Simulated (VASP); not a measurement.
Input of a VASP 6.6.1 run:

The input INCAR:

```
PREC = Accurate
ENCUT = 520
EDIFF = 1E-7
ISMEAR = 1
SIGMA = 0.1
LREAL = F
LASPH = T
NELM = 120
ALGO = Normal
ISIF = 2
LWAVE = F
LCHARG = F
LDIPOL = T
IDIPOL = 3
DIPOL = 0.5 0.5 0.677
GGA = PE
IBRION = 2
NSW = 80
EDIFFG = -0.02
GGA_COMPAT = F
NELMIN = 4
NELMDL = -8
```

Contents of KPOINTS:

```
regular mesh
0
Gamma
  12 12 1
```

File POSCAR:

```
CoSi2
1.0
    3.6174699768      0.0000000000      0.0000000000
   -1.8087349884      3.1328208973      0.0000000000
    0.0000000000      0.0000000000     26.0524331984
Si Co
4 2
Direct
    0.6666666667      0.3333333333      0.5819085007
    0.0000000000      1.0000000000      0.6493452954
    0.3333333333      0.6666666667      0.7048304059
    0.6666666667      0.3333333333      0.7697606085
    0.3333333333      0.6666666667      0.6140583933
    0.0000000000      1.0000000000      0.7398828294
```

Potentials or basis: VASP PAW PBE potentials, release 64 (Si, Co).

Launch:

```bash
$ cat potpaw_PBE.64/Si/POTCAR potpaw_PBE.64/Co/POTCAR > POTCAR
$ mpirun -np 1 vasp_std > vasp.out
```

Task: Predict the band gap on the k mesh.

Result: Zero (bands 17 and 18 overlap by 2.39 eV).

Task: What does it give for the energy gained by relaxing?

Result: 4.7 meV/atom.

Final structure:
```
CELL_PARAMETERS angstrom
3.61747 0.00000 0.00000
-1.80873 3.13282 0.00000
0.00000 0.00000 26.05243
ATOMIC_POSITIONS crystal
Si 0.66667 0.33333 0.58466
Si 0.00000 0.00000 0.64850
Si 0.33333 0.66667 0.70475
Si 0.66667 0.33333 0.76861
Co 0.33333 0.66667 0.61426
Co 0.00000 0.00000 0.73901
```

Spin polarisation is off, so any magnetic state and its effect on volume and gap are missing.

Cost: the PBE relaxation behind this (6 atoms in its input) took 45 min of wall time on one MPI rank of Intel Xeon 8259CL. The host was shared with other jobs.
